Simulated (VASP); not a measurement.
Wanted: the native input for a VASP 6.6.1 run.

* Task: single point
* Functional: LDA
* Potentials or basis: VASP PAW LDA potentials, release 64 (La)
* Cutoff: 520 eV
* k mesh: 10 × 10 × 3
* Occupations: methfessel-paxton, width 0.1 eV
* Spin: no spin polarisation
* Dipole correction: no
* Further INCAR settings: ALGO = Normal; EDIFF = 1e-06; NBANDS = 30

The structure of La lies in POSCAR:

```
La
1.0
    3.5996230182      0.0000000000      0.0000000000
   -1.7998115091      3.1173649778      0.0000000000
    0.0000000000      0.0000000000     11.5524372057
La
4
Direct
    0.0000000000      1.0000000000      0.0000000000
    1.0000000000      1.0000000000      0.5000000000
    0.3333333333      0.6666666667      0.7500000000
    0.6666666667      0.3333333333      0.2500000000
```

One way to write it, as run:

INCAR

```
PREC = Accurate
ENCUT = 520
EDIFF = 1E-6
ISMEAR = 1
SIGMA = 0.1
LREAL = F
LASPH = T
NELM = 60
ALGO = Normal
ISIF = 2
LWAVE = F
LCHARG = F
NBANDS = 30
```

KPOINTS

```
Automatic mesh
0
Gamma
  10 10 3
```

Potentials or basis: VASP PAW LDA potentials, release 64 (La).

Launch:

```sh
$ cat potpaw_LDA.64/La/POTCAR > POTCAR
$ mpirun -np 1 vasp_std > vasp.out
```

Results of the run:

- Pressure: -0.2 GPa
- Band gap on the k mesh: zero (bands 22 and 23 overlap by 1.10 eV)

Caveat: spin-orbit coupling is left out, which moves the levels of the heavy elements.

Run time: 3.3 min on 1 thread of Intel Xeon 8259CL, with other jobs on the host, peak memory 0.26 GiB.
